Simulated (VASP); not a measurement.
A run of VASP 6.6.1:

File INCAR:

```
SYSTEM = Yb
ALGO = Normal
EDIFF = 1E-6
ENCUT = 520
GGA = CA
ISIF = 2
ISMEAR = -1
LASPH = .TRUE.
LCHARG = .FALSE.
LREAL = .FALSE.
LWAVE = .FALSE.
NBANDS = 18
NELM = 60
PREC = Accurate
SIGMA = 0.05
```

File KPOINTS:

```
k-points
0
G
  13 13 13
  0 0 0
```

File POSCAR:

```
Yb
1.0
    0.0000000000      2.6112793414      2.6112793414
    2.6112793414      0.0000000000      2.6112793414
    2.6112793414      2.6112793414      0.0000000000
Yb
1
Direct
    0.0000000000      0.0000000000      0.0000000000
```

Potentials or basis: VASP PAW PBE potentials, release 64 (Yb).

Command:

```sh
$ cat potpaw_PBE.64/Yb/POTCAR > POTCAR
$ mpirun -np 1 vasp_std > vasp.out
```

Hardware: 1 thread of Intel(R) Xeon(R) Platinum 8488C (Sapphire Rapids) (shared host).

Task: Estimate the wall time of this run.

Result: Wall time 52 s on 1 thread of Intel(R) Xeon(R) Platinum 8488C (Sapphire Rapids), on a shared host, peak memory 0.19 GiB. Counts: scf iterations 21, k points 84.
